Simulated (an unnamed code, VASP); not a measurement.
## One calculation of AlIn2As3, two programs

The input INCAR:

```
ALGO     = Normal         # electronic algorithm
EDIFF    = 1E-6           # SCF threshold, eV
EDIFFG   = -0.04          # ionic threshold
ENCUT    = 600            # plane-wave cutoff, eV
GGA      = PE             # functional
IBRION   = 2              # ionic algorithm
ISIF     = 3              # what is computed and relaxed
ISMEAR   = 0              # smearing method
LASPH    = T              # aspherical terms in the spheres
LCHARG   = F              # write CHGCAR
LREAL    = F              # projectors in reciprocal space
LWAVE    = F              # write WAVECAR
NELM     = 60             # most SCF steps
NSW      = 90             # ionic steps
PREC     = Accurate       # precision mode
SIGMA    = 0.1            # smearing width, eV
```

KPOINTS

```
k-points
0
Gamma
  6 6 6
```

The input POSCAR:

```
AlIn2As3
1.0
   -2.0121097600      2.0121097600      8.5366587200
    2.0121097600     -2.0121097600      8.5366587200
    2.0121097600      2.0121097600     -8.5366587200
Al In As
1 2 3
Direct
    0.5000000000      0.5000000000      0.0000000000
    0.8333333300      0.8333333300      0.0000000000
    0.1666666700      0.1666666700      0.0000000000
    0.4166666700      0.9166666700      0.5000000000
    0.0833333300      0.5833333300      0.5000000000
    0.7500000000      0.2500000000      0.5000000000
```

Input for the unnamed code:

```yaml
crystal:
  lattice:
    - [-2.01210976, 2.01210976, 8.53665872]
    - [2.01210976, -2.01210976, 8.53665872]
    - [2.01210976, 2.01210976, -8.53665872]
  atoms:
    - { symbol: Al, position: [0.5, 0.5, 0.0] }
    - { symbol: In, position: [0.83333333, 0.83333333, 0.0] }
    - { symbol: In, position: [0.16666667, 0.16666667, 0.0] }
    - { symbol: As, position: [0.41666667, 0.91666667, 0.5] }
    - { symbol: As, position: [0.08333333, 0.58333333, 0.5] }
    - { symbol: As, position: [0.75, 0.25, 0.5] }
basis:
  ecutwfc: 420
kpoints:
  mp_grid: { grid: [6, 6, 6] }
hamiltonian:
  xc: pbe
scf:
  occupations: { method: gaussian, width: 0.1 }
  lower_state_search: "off"
output:
  forces: true
  stress: true
  eigenvalues: true
relax:
  adjacent_minimum: "off"
  f_tol: 0.04
  max_steps: 70
  cell: { stress_tol: 0.4 }
```

Alike in both runs: task relaxation of cell and atoms; functional PBE; k mesh 6 × 6 × 6; occupations gaussian, width 0.1 eV; no spin polarisation.

|  | VASP | unnamed code |
| --- | --- | --- |
| version | VASP 6.6.1 | unnamed code |
| potentials or method | VASP PAW PBE potentials, release 64 (Al, In_d, As), cutoff 600 eV | scalar-relativistic, plane waves, PAW |
| valence electrons in the cell | 44 | 74 |

|  | VASP | unnamed code | unnamed code less VASP |
| --- | --- | --- | --- |
| gap on the k mesh at the Fermi level, each at its own relaxed structure (eV) | 0.11 | 0.12 | +0.006 |
| relaxed volume (Å³/atom) | 27.37 | 27.33 | -0.039 |
| relaxed length of the cell vector where the two differ most in proportion (Å) | 9.534 | 9.531 | -0.0024 |

VASP's potentials hold 44 valence electrons a cell and the unnamed code's 74, so a difference there can come from the potentials and not from the codes.

Noted on VASP's run: the volume moved by over 15 %.

Run times:

|  | unnamed code | VASP |
| --- | --- | --- |
| wall time | 56 s | not given |
| run on | 1 thread | 1 core |
| processor | Intel Xeon 6975P-C (Granite Rapids) | Intel Xeon 6975P-C (Granite Rapids) |
| launch command | `dft run input.yaml --threads 1 --pin off --max-ram 2560MiB --backend cpu --events-out ev --progress --plain --runs-dir out` | `mpirun -np 1 vasp_std > vasp.out` |

Each run was timed once on a shared host, so it is rough. The unnamed code's time covers its whole relaxation, of 5 steps. The unnamed code was a development build.
